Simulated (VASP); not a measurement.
# Co in VASP: single point with PBE

Aim: the single point of Co with PBE.

Everything below comes from runs of VASP 6.6.1. Logs are shortened: lines on timing, memory, paths and dates and some standing lists are left out, and cuts for length are marked.

## Step 1: The cell of the first run

The cell holds a slab with vacuum, 1 atom: a = 2.493 Å, b = 2.493 Å, c = 16.000 Å, α = 90.00°, β = 90.00°, γ = 120.00°.

## Step 2: Single point, PBE, collinear spin, ferromagnetic start

The input, INCAR:

```
SYSTEM = Co
PREC = Accurate
ENCUT = 520
EDIFF = 1E-6
ISMEAR = -1
SIGMA = 0.1
LREAL = .FALSE.
LASPH = .TRUE.
NELM = 200
ALGO = Normal
ISIF = 2
LWAVE = .FALSE.
LCHARG = .FALSE.
ISPIN = 2
MAGMOM = 1.7
LORBIT = 11
LMAXMIX = 4
LDIPOL = .TRUE.
IDIPOL = 3
DIPOL = 0.5 0.5 0.500
GGA = PE
ISYM = 0
NBANDS = 14
GGA_COMPAT = .FALSE.
NELMDL = -8
```

The input, KPOINTS:

```
regular mesh
0
G
  15 15 1
  0 0 0
```

The input, POSCAR:

```
Co
1.0
    2.4930398437      0.0000000000      0.0000000000
   -1.2465199218      2.1590358373      0.0000000000
    0.0000000000      0.0000000000     16.0000000000
Co
1
Direct
    0.0000000000      0.0000000000      0.5000000000
```

Potentials or basis: VASP PAW PBE potentials, release 64 (Co).

Started as:

```console
$ cat potpaw_PBE.64/Co/POTCAR > POTCAR
$ mpirun -np 1 vasp_std > vasp.out
```

OUTCAR:

```text
SYSTEM = Co
   PREC = Accurate
   ENCUT = 520
   EDIFF = 1E-6
   ISMEAR = -1
   LREAL = .FALSE.
   LASPH = .TRUE.
   NELM = 200
   ISIF = 2
   ISPIN = 2
   LORBIT = 11
   GGA = PE
   ISYM = 0
   NELMDL = -8

 ion  position               nearest neighbor table
   1  0.000  0.000  0.500-

IMPORTANT INFORMATION: All symmetrisations will be switched off!
NOSYMM: (Re-)initialisation of all symmetry stuff for point group C_1.

----------------------------------------------------------------------------------------

                                     Primitive cell

  volume of cell :      86.1210

  direct lattice vectors                    reciprocal lattice vectors
     2.493039844  0.000000000  0.000000000     0.401116734  0.231584854  0.000000000
    -1.246519922  2.159035837  0.000000000     0.000000000  0.463169709  0.000000000
     0.000000000  0.000000000 16.000000000     0.000000000  0.000000000  0.062500000

  length of vectors
     2.493039844  2.493039844 16.000000000     0.463169709  0.463169709  0.062500000

  position of ions in fractional coordinates (direct lattice)
     0.000000000  0.000000000  0.500000000

  ion indices of the primitive-cell ions
   primitive index   ion index
                 1           1

----------------------------------------------------------------------------------------

 KPOINTS: regular mesh

Automatic generation of k-mesh.
 Grid dimensions read from file:
 generate k-points for:   15   15    1

 Generating k-lattice:

  Cartesian coordinates                     Fractional coordinates (reciprocal lattice)
     0.026741116  0.015438990  0.000000000     0.066666667  0.000000000  0.000000000
     0.000000000  0.030877981  0.000000000     0.000000000  0.066666667  0.000000000
     0.000000000  0.000000000  0.062500000     0.000000000  0.000000000  1.000000000

  Length of vectors
     0.030877981  0.030877981  0.062500000

  Shift w.r.t. Gamma in fractional coordinates (k-lattice)
     0.000000000  0.000000000  0.000000000

 Subroutine IBZKPT returns following result:
 ===========================================

 Found    113 irreducible k-points:

 Following reciprocal coordinates:
            Coordinates               Weight
  0.000000  0.000000  0.000000      1.000000
  0.066667  0.000000  0.000000      2.000000
  0.000000  0.066667  0.000000      2.000000
 -0.066667  0.066667  0.000000      2.000000
  0.133333  0.000000  0.000000      2.000000
  0.000000  0.133333  0.000000      2.000000
[... 16 lines left out ...]
  0.066667  0.066667  0.000000      2.000000
 -0.066667  0.133333  0.000000      2.000000
 [... further k-points ...]
   k-points           NKPTS =    113   k-points in BZ     NKDIM =    113   number of bands    NBANDS=     14
   number of dos      NEDOS =    301   number of ions     NIONS =      1
   total plane-waves  NPLWV =  48000
   dimension x,y,z NGX =    20 NGY =   20 NGZ =  120
   dimension x,y,z NGXF=    40 NGYF=   40 NGZF=  240
   ions per type =               1
   NGX,Y,Z   is equivalent  to a cutoff of  13.34, 13.34, 12.47 a.u.
   NGXF,Y,Z  is equivalent  to a cutoff of  26.67, 26.67, 24.94 a.u.
 SYSTEM =  Co
   PREC   = accura    normal or accurate (medium, high low for compatibility)
   ISTART =      0    job   : 0-new  1-cont  2-samecut
   ICHARG =      2    charge: 1-file 2-atom 10-const
   ISPIN  =      2    spin polarized calculation?
   LNONCOLLINEAR =      F non collinear calculations
   LSORBIT =      F    spin-orbit coupling
   LASPH  =      T    aspherical Exc in radial PAW
   ENCUT  =  520.0 eV  38.22 Ry    6.18 a.u.   4.64  4.64 29.75*2*pi/ulx,y,z
   NELM   =    200;   NELMIN=  2; NELMDL= -8     # of ELM steps
   EDIFF  = 0.1E-05   stopping-criterion for ELM
   LREAL  =      F    real-space projection
   EDIFFG = 0.1E-04   stopping-criterion for IOM
   NSW    =      0    number of steps for IOM
   IBRION =     -1    ionic relax: 0-MD 1-quasi-New 2-CG
   NFREE  =      0    steps in history (QN), initial steepest desc. (CG)
   ISIF   =      2    stress and relaxation
   ISYM   =      0    0-nonsym 1-usesym 2-fastsym
   POTIM  = 0.5000    time-step for ionic-motion
   TEBEG  =    0.0;   TEEND  =   0.0 temperature during run
   PSTRESS=    0.0 pullay stress
   NELECT =       9.0000    total number of electrons
   NUPDOWN=      -1.0000    fix difference up-down
   EMIN   =  10.00;   EMAX   =-10.00  energy-range for DOS
   EFERMI =   0.00;   METHOD = LEGACY
   ISMEAR =    -1;   SIGMA  =   0.10  broadening in eV -4-tet -1-fermi 0-gaus
   EFERMI_NEDOS =   21; number of points for ismear=-14 and -15
   IALGO  =     38    algorithm
   IMIX   =      4    mixing-type and parameters
     AMIX     =   0.40;   BMIX     =  1.00
     AMIX_MAG =   1.60;   BMIX_MAG =  1.00
  volume/ion in A,a.u.               =      86.12       581.17
  Fermi-wavevector in a.u.,A,eV,Ry     =   0.771115  1.457197  8.090280  0.594619
  Thomas-Fermi vector in A             =   1.872464
   LORBIT       =     11    0 simple, 1 ext, 2 COOP (PROOUT), +10 PAW based schemes
   GGA     = PE    functional components
   LHFCALC =     F    Hartree Fock is set to
   AEXX    =    0.0000 exact exchange contribution
   IVDW    =     0    specifies the selected vdW correction
   LEPSILON=     F    determine dielectric tensor
   LRPA    =     F    only Hartree local field effects (RPA)
 spin polarized calculation
  energy-cutoff  :      520.00
  volume of cell :       86.12
 maximum number of plane-waves:      2344
   NGX =  9   NGY =  9   NGZ = 59

 dipolmoment           0.000000      0.000000      0.000000 electrons x Angstroem

 number of electron       8.9999998 magnetization       1.8331931

 dipolmoment           0.000000      0.000000     -0.000000 electrons x Angstroem

 Free energy of the ion-electron system (eV)
  ---------------------------------------------------
  ext. energy  EPLUGINS =         0.00000000
  ---------------------------------------------------
  free energy    TOTEN  =        -5.53154035 eV

  energy without entropy =       -5.46160388  energy(sigma->0) =       -5.49657211

 E-fermi :  -2.9365     XC(G=0):  -2.9050

 val. band max:       -2.9439681809   @ k =  -0.4000   0.2667   0.0000
 cond. band min:      -2.8865453829   @ k =  -0.2000   0.2000   0.0000
 fundamental gap:      0.0574227980
 Fermi energy:        -2.9365275260

 spin component 1

 k-point     1 :       0.0000    0.0000    0.0000
  band No.  band energies     occupation
      1      -8.6846      1.00000
      2      -5.5603      1.00000
      3      -5.2095      1.00000
      4      -5.2095      1.00000
      5      -4.3200      1.00000
      6      -4.3200      1.00000
      7      -2.4068      0.00498
      8       1.6092      0.00000
      9       2.4074      0.00000
     10       2.7146      0.00000
     11       4.8568      0.00000
     12       5.4317      0.00000
     13       8.7748      0.00000
     14       9.4055      0.00000

 k-point     2 :       0.0667    0.0000    0.0000
  band No.  band energies     occupation
      1      -8.5259      1.00000
      2      -5.5174      1.00000
      3      -5.2572      1.00000
      4      -5.1421      1.00000
      5      -4.4963      1.00000
      6      -4.3334      1.00000
      7      -2.1287      0.00031
      8       1.7472      0.00000
      9       2.5578      0.00000
     10       2.8530      0.00000
     11       5.0084      0.00000
     12       5.5659      0.00000
     13       8.9266      0.00000
     14       9.5362      0.00000

 k-point     3 :       0.0000    0.0667    0.0000
  band No.  band energies     occupation
      1      -8.5259      1.00000
      2      -5.5174      1.00000
      3      -5.2572      1.00000
      4      -5.1421      1.00000
      5      -4.4963      1.00000
      6      -4.3334      1.00000
      7      -2.1287      0.00031
      8       1.7472      0.00000
      9       2.5578      0.00000
     10       2.8530      0.00000
     11       5.0084      0.00000
     12       5.5659      0.00000
     13       8.9266      0.00000
     14       9.5362      0.00000
[... 324 lines left out ...]
 k-point    23 :       0.0667    0.0667    0.0000
  band No.  band energies     occupation
      1      -8.2170      1.00000
      2      -5.4338      1.00000
      3      -5.3485      1.00000
      4      -5.0035      1.00000
      5      -4.7546      1.00000
      6      -4.3619      1.00000
      7      -1.6602      0.00000
      8       2.0233      0.00000
      9       2.8573      0.00000
     10       3.1302      0.00000
     11       5.3103      0.00000
     12       5.8345      0.00000
     13       9.2292      0.00000
     14       9.7974      0.00000

 k-point    24 :      -0.0667    0.1333    0.0000
  band No.  band energies     occupation
      1      -8.2170      1.00000
      2      -5.4338      1.00000
      3      -5.3485      1.00000
      4      -5.0035      1.00000
      5      -4.7546      1.00000
      6      -4.3619      1.00000
      7      -1.6602      0.00000
      8       2.0233      0.00000
      9       2.8573      0.00000
     10       3.1302      0.00000
     11       5.3103      0.00000
     12       5.8345      0.00000
     13       9.2292      0.00000
     14       9.7974      0.00000

 [... further k-points ...]

 spin component 2

 k-point     1 :       0.0000    0.0000    0.0000
  band No.  band energies     occupation
      1      -8.4787      1.00000
      2      -3.9665      0.99997
      3      -3.5058      0.99664
      4      -3.5058      0.99664
      5      -2.4227      0.00583
      6      -2.1426      0.00036
      7      -2.1426      0.00036
      8       1.5446      0.00000
      9       2.2539      0.00000
     10       2.7368      0.00000
     11       4.7910      0.00000
     12       5.4216      0.00000
     13       8.7068      0.00000
     14       9.3787      0.00000

 k-point     2 :       0.0667    0.0000    0.0000
  band No.  band energies     occupation
      1      -8.3167      1.00000
      2      -3.9144      0.99994
      3      -3.5666      0.99817
      4      -3.4313      0.99295
      5      -2.7975      0.19933
      6      -2.1586      0.00042
      7      -1.6808      0.00000
      8       1.6809      0.00000
      9       2.4086      0.00000
     10       2.8735      0.00000
     11       4.9456      0.00000
     12       5.5529      0.00000
     13       8.8610      0.00000
     14       9.5071      0.00000

 k-point     3 :       0.0000    0.0667    0.0000
  band No.  band energies     occupation
      1      -8.3167      1.00000
      2      -3.9144      0.99994
      3      -3.5666      0.99817
      4      -3.4313      0.99295
      5      -2.7975      0.19933
      6      -2.1586      0.00042
      7      -1.6808      0.00000
      8       1.6809      0.00000
      9       2.4086      0.00000
     10       2.8735      0.00000
     11       4.9456      0.00000
     12       5.5529      0.00000
     13       8.8610      0.00000
     14       9.5071      0.00000
[... 324 lines left out ...]
 k-point    23 :       0.0667    0.0667    0.0000
  band No.  band energies     occupation
      1      -7.9983      1.00000
      2      -3.8148      0.99985
      3      -3.6825      0.99942
      4      -3.2799      0.96874
      5      -3.1103      0.85045
      6      -2.1927      0.00059
      7      -1.1834      0.00000
      8       1.9536      0.00000
      9       2.7152      0.00000
     10       3.1473      0.00000
     11       5.2528      0.00000
     12       5.8160      0.00000
     13       9.1681      0.00000
     14       9.7642      0.00000

 k-point    24 :      -0.0667    0.1333    0.0000
  band No.  band energies     occupation
      1      -7.9983      1.00000
      2      -3.8148      0.99985
      3      -3.6825      0.99942
      4      -3.2799      0.96874
      5      -3.1103      0.85045
      6      -2.1927      0.00059
      7      -1.1834      0.00000
      8       1.9536      0.00000
      9       2.7152      0.00000
     10       3.1473      0.00000
     11       5.2528      0.00000
     12       5.8160      0.00000
     13       9.1681      0.00000
     14       9.7642      0.00000

 [... further k-points ...]

------------------------ aborting loop because EDIFF is reached ----------------------------------------

 vacuum level on the upper side and lower side of the slab       (xc-potential included)        -0.071        -0.070

  FORCE on cell =-STRESS in cart. coord.  units (eV):
  Direction    XX          YY          ZZ          XY          YZ          ZX
  --------------------------------------------------------------------------------------
  -------------------------------------------------------------------------------------
  Total       -2.0784747     -2.0784835     -0.0002442     -0.0000071      0.0000000      0.0000001
  in kB      -38.6675165    -38.6676795     -0.0045434     -0.0001324      0.0000004      0.0000018
  external PRESSURE =     -25.7799131 kB  Pullay stress =       0.0000000 kB

 VOLUME and BASIS-vectors are now :
 -----------------------------------------------------------------------------
  energy-cutoff  :      520.00
  volume of cell :       86.12
      direct lattice vectors                 reciprocal lattice vectors
     2.493039844  0.000000000  0.000000000     0.401116734  0.231584854  0.000000000
    -1.246519922  2.159035837  0.000000000     0.000000000  0.463169709  0.000000000
     0.000000000  0.000000000 16.000000000     0.000000000  0.000000000  0.062500000

 POSITION                                       TOTAL-FORCE (eV/Angst)
 -----------------------------------------------------------------------------------
      0.00000      0.00000      8.00000         0.000000      0.000000     -0.000000
 -----------------------------------------------------------------------------------
    total drift:                                0.000000      0.000000     -0.000000

  FREE ENERGIE OF THE ION-ELECTRON SYSTEM (eV)
  ---------------------------------------------------
  free  energy   TOTEN  =        -5.5315403451 eV

  energy  without entropy=       -5.4616038777  energy(sigma->0) =       -5.49657211

 vacuum level on the upper side and lower side of the slab         2.050         2.050

 total charge

# of ion       s       p       d       tot
------------------------------------------
    1        0.476   0.286   7.166   7.927

 magnetization (x)

# of ion       s       p       d       tot
------------------------------------------
    1       -0.002  -0.038   1.927   1.886
```

It took 11 min on 1 thread of Oxide Virtual Turin-like, shared host; peak memory 0.34 GiB.

What came out:

```yaml
Free_energy: -5.5315 eV
Net_moment: 1.83 μB per cell
Site_moments: Co +1.89 μB
Valence_electrons_inside_the_program's_atomic_spheres: Co 7.93
```

Levels at points of the mesh, in eV from the Fermi level:
Spin up:
```
           k point  band 2  band 3  band 4  band 5  band 6  band 7  band 8  band 9
(0.00, 0.00, 0.00)   -2.62   -2.27   -2.27   -1.38   -1.38    0.53    4.55    5.34
```
Spin down:
```csv
k point,band 2,band 3,band 4,band 5,band 6,band 7
"(0.00, 0.00, 0.00)",-1.03,-0.57,-0.57,0.51,0.79,0.79
```
